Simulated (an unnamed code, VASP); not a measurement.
# CdTe: VASP beside the unnamed code

The input INCAR:

```
PREC = Accurate ; ENCUT = 520
EDIFF = 1E-6 ; ISMEAR = 0
SIGMA = 0.05 ; LREAL = False
LASPH = True ; NELM = 100
ALGO = Normal ; ISIF = 2
LWAVE = False ; LCHARG = False
LDIPOL = True ; IDIPOL = 3
DIPOL = 0.5 0.5 0.500 ; GGA = PS
NBANDS = 36
```

Contents of KPOINTS:

```
Automatic mesh
0
Gamma
  6 6 1
```

File POSCAR:

```
CdTe
1.0
    4.5886584790      0.0000000000      0.0000000000
   -2.2943292395      3.9738948121      0.0000000000
    0.0000000000      0.0000000000     11.4299039080
Te Cd
3 3
Direct
    0.0000000000      0.0000000000      0.1312346991
    0.3333333333      0.6666666667      0.4590260777
    0.6666666667      0.3333333333      0.7868174563
    0.3333333333      0.6666666667      0.2131825437
    0.6666666667      0.3333333333      0.5409739223
    0.0000000000      0.0000000000      0.8687653009
```

Input for the unnamed code:

```yaml
crystal:
  lattice:
    - [4.588658479, 0.0, 0.0]
    - [-2.2943292395, 3.9738948121, 0.0]
    - [0.0, 0.0, 11.429903908]
  atoms:
    - { symbol: Te, position: [0.0, 0.0, 0.1312346991] }
    - { symbol: Cd, position: [0.3333333333, 0.6666666667, 0.2131825437] }
    - { symbol: Te, position: [0.3333333333, 0.6666666667, 0.4590260777] }
    - { symbol: Cd, position: [0.6666666667, 0.3333333333, 0.5409739223] }
    - { symbol: Te, position: [0.6666666667, 0.3333333333, 0.7868174563] }
    - { symbol: Cd, position: [0.0, 0.0, 0.8687653009] }
basis:
  ecutwfc: 420
kpoints:
  mp_grid: { grid: [6, 6, 1] }
hamiltonian:
  xc: pbesol
scf:
  occupations: { method: gaussian, width: 0.05 }
  max_iter: 95
output:
  forces: true
  stress: true
  eigenvalues: true
efield:
  axis: 3
  dipole_correction: true
  ramp_width: 0.04
```

Alike in both runs: task single point; functional PBEsol; k mesh 6 × 6 × 1; occupations gaussian, width 0.05 eV; no spin polarisation.

|  | VASP | unnamed code |
| --- | --- | --- |
| version | VASP 6.6.1 | unnamed code |
| potentials or method | VASP PAW PBE potentials, release 64 (Te, Cd), cutoff 520 eV | scalar-relativistic, plane waves, PAW |
| valence electrons in the cell | 54 | 108 |

VASP gave:

| Item | Value |
| --- | --- |
| gap on the k mesh at the Fermi level (eV) | 0.56 |
| least direct gap on the mesh (eV) | 0.56 |
| rms of the force components (eV/Å) | 0.179 |

Q: What did the unnamed code give for the same quantities?

A: gap on the k mesh at the Fermi level (eV): 0.56; least direct gap on the mesh (eV): 0.56; rms of the force components (eV/Å): 0.174.

VASP's potentials were made for PBE, not for PBEsol. VASP's potentials hold 54 valence electrons a cell and the unnamed code's 108, so a difference there can come from the potentials and not from the codes. The unnamed code's warnings: net force over tolerance, vacuum below fermi, vacuum density over bound.

Spin-orbit coupling is off throughout.

Cost of the runs:

- unnamed code: 3.4 s of wall time on 1 thread of an AMD EPYC 9R45 (Zen 5), started by `dft run input.yaml --threads 1 --pin off --max-ram 2560MiB --backend cpu --events-out ev --progress --plain --runs-dir out`.

Each run was timed once on a shared host, so it is rough. A run may also have computed things that aren't shown. The unnamed code was a development build. These times show the scale of the cost.
